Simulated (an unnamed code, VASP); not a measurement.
**One calculation of IrRh2, two programs**

```
Ir Rh
1.0
     3.39663    0.00000    0.00000
    -1.69832    2.94157    0.00000
     0.00000    0.00000    3.66746
Ir Rh
1 2
Direct
  0.00000 0.00000 0.00000
  0.33333 0.66667 0.50000
  0.66667 0.33333 0.50000
```

Alike in both runs: task relaxation of cell and atoms; functional PBE; k mesh 6 × 6 × 6; occupations gaussian, width 0.1 eV; no spin polarisation.

|  | VASP | unnamed code |
| --- | --- | --- |
| version | VASP 6.6.1 | unnamed code |
| potentials or method | VASP PAW PBE potentials, release 64 (Ir, Rh_pv), cutoff 600 eV | scalar-relativistic, plane waves, PAW |
| valence electrons in the cell | 39 | 51 |

The unnamed code gave:

```
gap on the k mesh at the Fermi level, each at its own relaxed structure (eV) : none
relaxed volume (Å³/atom)                                                     : 14.51
relaxed cell length with the largest relative difference (Å)                 : 4.323
```

Q: Which values does VASP return?

A: gap on the k mesh at the Fermi level, each at its own relaxed structure (eV): none; relaxed volume (Å³/atom): 14.49; relaxed cell length with the largest relative difference (Å): 4.318.

A gap of «none» marks a metal or a gap that the smearing closes. VASP's potentials hold 39 valence electrons a cell and the unnamed code's 51, so a difference there can come from the potentials and not from the codes.

Neither program's run includes spin-orbit coupling. Noted on VASP's run: the volume moved by over 15 %.

Cost of the runs:

- unnamed code: 21 s of wall time on 1 thread of an AMD EPYC 7B13 (Zen 3), started by `dft run input.yaml --threads 1 --pin off --max-ram 2560MiB --backend cpu --events-out ev --progress --plain --runs-dir out`.

Each run was timed once on a shared host, so it is rough. The unnamed code's time covers its whole relaxation, of 16 steps. The unnamed code was a development build. These times show the scale of the cost.
